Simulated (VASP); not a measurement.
Write the native input for VASP 6.6.1 that does the following.

| Item | Value |
| --- | --- |
| Task | single point |
| Functional | PBE |
| Potentials or basis | VASP PAW PBE potentials, release 64 (Ho_3, Mo_sv, N), 4f in core |
| Cutoff | 600 eV |
| k mesh | 10 × 10 × 12 |
| Occupations | gaussian, width 0.1 eV |
| Spin | no spin polarisation |
| Dipole correction | no |
| Mended | yes |
| Further INCAR settings | ALGO = Normal; EDIFF = 1e-06; NBANDS = 24 |

The structure of HoMoN2 lies in POSCAR:

```
HoMoN2
1.0
    3.9891296997      0.0000000000      0.0000000000
    0.0000000000      3.9891296997      0.0000000000
    0.0000000000      0.0000000000      3.2131295349
Ho Mo N
1 1 2
Direct
    0.5000000000      0.5000000000      0.0000000000
    0.0000000000      0.0000000000      0.5000000000
    0.5000000000      0.0000000000      0.5000000000
    0.0000000000      0.5000000000      0.5000000000
```

The cell was built from a structure type or drawn by symmetry, and may not be a known phase.

One way to write it, as run:

INCAR

```
  PREC = Accurate
  ENCUT = 600
  EDIFF = 1E-6
  ISMEAR = 0
  SIGMA = 0.1
  LREAL = False
  LASPH = True
  NELM = 200
  ALGO = Normal
  ISIF = 2
  LWAVE = False
  LCHARG = False
  GGA = PE
  NBANDS = 24
  GGA_COMPAT = False
  LMAXMIX = 6
```

KPOINTS

```
Automatic mesh
0
Gamma
  10 10 12
```

Potentials or basis: VASP PAW PBE potentials, release 64 (Ho_3, Mo_sv, N), 4f in core.

Command:

```console
$ cat potpaw_PBE.64/Ho_3/POTCAR potpaw_PBE.64/Mo_sv/POTCAR potpaw_PBE.64/N/POTCAR > POTCAR
$ mpirun -np 1 vasp_std > vasp.out
```

It gave:

```yaml
Pressure: 0.2 GPa
Band_gap_on_the_k_mesh: zero (an odd number of electrons rules out a gap without spin polarisation)
```

Caveat: spin-orbit coupling is left out, which moves the levels of the heavy elements; the 4f electrons are frozen in the core, so they carry no moment and show no levels; the run has no spin polarisation.

Run time: 65 s on 1 thread of Intel(R) Xeon(R) 6975P-C (Granite Rapids), with other jobs on the host, peak memory 0.36 GiB.
